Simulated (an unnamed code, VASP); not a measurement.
**One calculation of TiO, two programs**

```xyz
4
Lattice="2.8516 0.0000 0.0000 -1.4258 2.4696 0.0000 0.0000 0.0000 5.5675" Properties=species:S:1:pos:R:3 pbc="T T T"
Ti    0.0000    1.6464    1.3919
Ti    1.4258    0.8232    4.1756
O     0.0000    0.0000    0.0000
O     0.0000    0.0000    2.7838
```

Alike in both runs: task single point; functional r2SCAN; k mesh 18 × 18 × 8; occupations fermi-dirac, width 0.02 eV; no spin polarisation.

```csv
,VASP,unnamed code
version,VASP 6.6.1,unnamed code
potentials or method,"VASP PAW PBE potentials, release 64 (Ti_sv, O)","scalar-relativistic, plane waves, PAW"
plane-wave cutoff (eV),520,500
valence electrons in the cell,36,36
```

VASP gave:

| Item | Value |
| --- | --- |
| gap on the k mesh at the Fermi level (eV) | none |
| pressure (GPa) | -3.6 |
| traceless stress, the component that is largest in VASP (GPa) | 1.16 |

What did the unnamed code give for the same quantities?

gap on the k mesh at the Fermi level (eV): none; pressure (GPa): -5.3; traceless stress, the component that is largest in VASP (GPa): 0.90.

VASP's potentials were made for PBE, not for r2SCAN. A gap of «none» marks a metal or a gap that the smearing closes. The functional is the same, so the differences come from potentials, cutoffs and numerics.

Cost of the runs:

|  | VASP | unnamed code |
| --- | --- | --- |
| wall time | not given | 39 s |
| run on | 1 core | 1 thread |
| processor | Intel Xeon Platinum 8488C (Sapphire Rapids) | Intel Xeon at 2.5 GHz (Skylake/Cascade Lake) |
| launch command | `mpirun -np 1 vasp_std > vasp.out` | `dft run input.yaml --threads 1 --pin off --max-ram 2560MiB --backend cpu --events-out ev --progress --plain --runs-dir out` |

Each run was timed once on a shared host, so it is rough. A time includes anything else that the run computed. The unnamed code was a development build.
